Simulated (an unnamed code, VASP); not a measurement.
One calculation of KTaO3, two programs

The input POSCAR:

```
KTaO3
1.0
    3.9901692040      0.0000000000      0.0000000000
    0.0000000000      3.9901692040      0.0000000000
    0.0000000000      0.0000000000      3.9901692040
K Ta O
1 1 3
Direct
    0.0000000000      0.0000000000      0.0000000000
    0.5000000000      0.5000000000      0.5000000000
    0.0000000000      0.5000000000      0.5000000000
    0.5000000000      0.5000000000      0.0000000000
    0.5000000000      0.0000000000      0.5000000000
```

Contents of INCAR.step1:

```
SYSTEM = KTaO3
PREC     = Accurate       ! precision mode
ENCUT    = 520            ! plane-wave cutoff, eV
ISMEAR   = 0              ! smearing method
SIGMA    = 0.05           ! smearing width, eV
LREAL    = .FALSE.        ! projectors in reciprocal space
LASPH    = .TRUE.         ! aspherical terms in the spheres
NELM     = 100            ! most SCF steps
NBANDS   = 27             ! bands
GGA      = PE             ! functional
ALGO     = Normal         ! electronic algorithm
EDIFF    = 1E-4           ! SCF threshold, eV
LWAVE    = .TRUE.         ! write WAVECAR
LCHARG   = .FALSE.        ! write CHGCAR
```

File INCAR.step2:

```
SYSTEM = KTaO3
PREC     = Accurate       ! precision mode
ENCUT    = 520            ! plane-wave cutoff, eV
EDIFF    = 1E-7           ! SCF threshold, eV
ISMEAR   = 0              ! smearing method
SIGMA    = 0.05           ! smearing width, eV
LREAL    = .FALSE.        ! projectors in reciprocal space
LASPH    = .TRUE.         ! aspherical terms in the spheres
NELM     = 100            ! most SCF steps
ALGO     = Normal         ! electronic algorithm
ISIF     = 2              ! what is computed and relaxed
LWAVE    = .FALSE.        ! write WAVECAR
LCHARG   = .FALSE.        ! write CHGCAR
METAGGA  = R2SCAN         ! meta-GGA
LMIXTAU  = .TRUE.       
NBANDS   = 27             ! bands
ISTART   = 1
```

KPOINTS

```
Automatic mesh
0
G
  6 6 6
  0 0 0
```

Input for the unnamed code:

```yaml
crystal:
  lattice:
    - [3.990169204, 0.0, 0.0]
    - [0.0, 3.990169204, 0.0]
    - [0.0, 0.0, 3.990169204]
  atoms:
    - { symbol: K, position: [0.0, 0.0, 0.0] }
    - { symbol: Ta, position: [0.5, 0.5, 0.5] }
    - { symbol: O, position: [0.0, 0.5, 0.5] }
    - { symbol: O, position: [0.5, 0.5, 0.0] }
    - { symbol: O, position: [0.5, 0.0, 0.5] }
basis:
  ecutwfc: 500
  ecutrho_ratio: 4
kpoints:
  mp_grid: { grid: [6, 6, 6] }
  band_path:
    path:
      - [[0.0, 0.0, 0.0], [0.0, 0.5, 0.0], [0.5, 0.5, 0.0], [0.0, 0.0, 0.0], [0.5, 0.5, 0.5], [0.0, 0.5, 0.0]]
      - [[0.5, 0.5, 0.5], [0.5, 0.5, 0.0]]
    npoints: 14
hamiltonian:
  xc: r2scan
scf:
  occupations: { method: gaussian, width: 0.05 }
  n_extra_bands: 17
output:
  forces: true
  stress: true
  eigenvalues: true
  populations: true
  dos: { projected: true, de: 0.02, nscf_kmesh: { grid: [9, 9, 9] } }
  bader: true
  write_density: true
  write_potential: true
  elf: true
  volumetric_format: npy
```

Alike in both runs: task single point; functional r2SCAN; k mesh 6 × 6 × 6; occupations gaussian, width 0.05 eV; no spin polarisation.

|  | VASP | unnamed code |
| --- | --- | --- |
| version | VASP 6.6.1 | unnamed code |
| potentials or method | VASP PAW PBE potentials, release 64 (K_sv, Ta_pv, O) | scalar-relativistic, plane waves, PAW |
| plane-wave cutoff (eV) | 520 | 500 |
| valence electrons in the cell | 38 | 40 |

```tsv
	VASP	unnamed code	unnamed code less VASP
gap on the k mesh at the Fermi level (eV)	2.59	2.63	+0.031
least direct gap on the mesh (eV)	3.25	3.26	+0.017
pressure (GPa)	0.9	0.0	-0.91
```

VASP's potentials were made for PBE, not for r2SCAN. VASP's potentials hold 38 valence electrons a cell and the unnamed code's 40, so a difference there can come from the potentials and not from the codes.

Neither program's run includes spin-orbit coupling.

Cost of the runs:

|  | unnamed code | VASP |
| --- | --- | --- |
| wall time | 18 s | not given |
| run on | 4 threads | 1 core |
| processor | Arm Neoverse V1 | Intel Xeon Platinum 8488C (Sapphire Rapids) |
| launch command | `dft run input.yaml --threads 4 --pin off --max-ram 7168MiB --backend cpu --events-out ev --progress --plain --runs-dir out` | `mpirun -np 1 vasp_std > vasp.out` |

Each time is that of a single run on a shared host, so it is rough. A time includes anything else that the run computed. The unnamed code was a development build. These times show the scale of the cost.
